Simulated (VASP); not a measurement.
Al2Cu:

```
CELL_PARAMETERS angstrom
2.82885 0.00000 0.00000
-1.41443 2.44986 0.00000
0.00000 0.00000 6.35009
ATOMIC_POSITIONS crystal
Al 0.33333 0.66667 0.18430
Al 0.66667 0.33333 0.81570
Cu 0.00000 0.00000 0.50000
```

| Item | Value |
| --- | --- |
| Program | VASP 6.6.1 |
| Task | relaxation of cell and atoms |
| Functional | PBE |
| Potentials or basis | VASP PAW PBE potentials, release 64 (Al, Cu) |
| Cutoff | 600 eV |
| k mesh | 18 × 18 × 8 |
| Occupations | gaussian, width 0.1 eV |
| Spin | no spin polarisation |

At the start: pressure 0.5 GPa; volume 14.67 Å³/atom.

Q: How do energy, volume and symmetry change on relaxing?

A: Over 8 steps the energy falls by 2.0 meV/atom and the volume is 14.79 Å³/atom (+0.8 %); space group P-3m1 (No. 164, to 0.1 Å) before and after.

The path:
```csv
step,energy change (eV),largest force (eV/Å),pressure (GPa),volume (Å³)
1,0.0000,0.0878,0.46,44.01
2,-0.0037,0.0161,-0.07,44.28
3,-0.0047,0.0367,-0.48,44.48
4,-0.0047,0.0451,-0.56,44.52
5,-0.0058,0.0350,0.20,44.24
6,-0.0058,0.0352,0.19,44.24
7,-0.0060,0.0147,0.07,44.31
8,-0.0061,0.0023,-0.03,44.38
```

Final structure:
```
Al Cu
1.0
     2.86593    0.00000    0.00000
    -1.43297    2.48197    0.00000
     0.00000    0.00000    6.23847
Al Cu
2 1
Cartesian
  0.0000 1.6546 1.1464
  1.4330 0.8273 5.0920
  0.0000 0.0000 3.1192
```

The PBE cell relaxation behind this (3 atoms in its input) took 18 min (wall time) on one MPI rank of AMD EPYC 7R13 (Zen 3). Command: `mpirun -np 1 vasp_std > vasp.out`. The host was shared with other jobs, which can slow a run.
